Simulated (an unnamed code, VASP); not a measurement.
Two plane-wave programs on AlP

Contents of INCAR:

```
SYSTEM = AlP
  PREC = Accurate
  ENCUT = 400
  EDIFF = 1E-6
  ISMEAR = 0
  SIGMA = 0.02
  LREAL = .FALSE.
  LASPH = .TRUE.
  NELM = 120
  ALGO = Normal
  ISIF = 2
  LWAVE = .FALSE.
  LCHARG = .FALSE.
  LDIPOL = .TRUE.
  IDIPOL = 3
  DIPOL = 0.5 0.5 0.500
  GGA = CA
  NBANDS = 11
  GGA_COMPAT = .FALSE.
  NELMDL = -8
```

The input KPOINTS:

```
regular mesh
0
G
  9 9 1
  0 0 0
```

Contents of POSCAR:

```
AlP
1.0
    3.6510000000      0.0000000000      0.0000000000
   -1.8255000000      3.1618587492      0.0000000000
    0.0000000000      0.0000000000     28.0000000000
Al P
1 1
Direct
    0.3333333333      0.6666666667      0.5178571429
    0.6666666667      0.3333333333      0.4821428571
```

Input for the unnamed code:

```yaml
crystal:
  lattice:
    - [3.651, 0.0, 0.0]
    - [-1.8255, 3.1618587492, 0.0]
    - [0.0, 0.0, 28.0]
  atoms:
    - { symbol: Al, position: [0.3333333333, 0.6666666667, 0.5178571429] }
    - { symbol: P, position: [0.6666666667, 0.3333333333, 0.4821428571] }
  periodic: [true, true, false]
basis:
  ecutwfc: 420
kpoints:
  mp_grid: { grid: [9, 9, 1] }
hamiltonian:
  xc: lda
  pseudopotentials: { kind: paw, paw: { folder: soft_1 } }
scf:
  occupations: { method: gaussian, width: 0.02 }
output:
  forces: true
  stress: true
  eigenvalues: true
```

Alike in both runs: task single point; functional LDA; k mesh 9 × 9 × 1; occupations gaussian, width 0.02 eV; no spin polarisation.

```csv
,VASP,unnamed code
version,VASP 6.6.1,unnamed code
potentials or method,"VASP PAW LDA potentials, release 64 (Al, P)","scalar-relativistic, plane waves, PAW"
plane-wave cutoff (eV),400,420
valence electrons in the cell,8,8
```

```tsv
	VASP	unnamed code	unnamed code less VASP
gap on the k mesh at the Fermi level (eV)	0.33	0.34	+0.010
least direct gap on the mesh (eV)	0.33	0.34	+0.010
rms of the force components (eV/Å)	1.230	1.229	-0.0010
```

The unnamed code warns that its potentials were made for another functional, while VASP's fit it. LDA's correlation is that of Perdew and Zunger in VASP and of Perdew and Wang (1992) in the unnamed code. Atom by atom the forces differ by 0.001 eV/Å (rms over components).

Time and hardware:

- unnamed code: 1.7 s of wall time on 1 thread of an AMD EPYC 9R45 (Zen 5), started by `dft run input.yaml --threads 1 --pin off --max-ram 3072MiB --backend cpu --events-out ev --progress --plain --runs-dir out`.

Each run was timed once on a host shared with other jobs, which can slow it. A time includes anything else that the run computed. The unnamed code was a development build. These times show the scale of the cost.
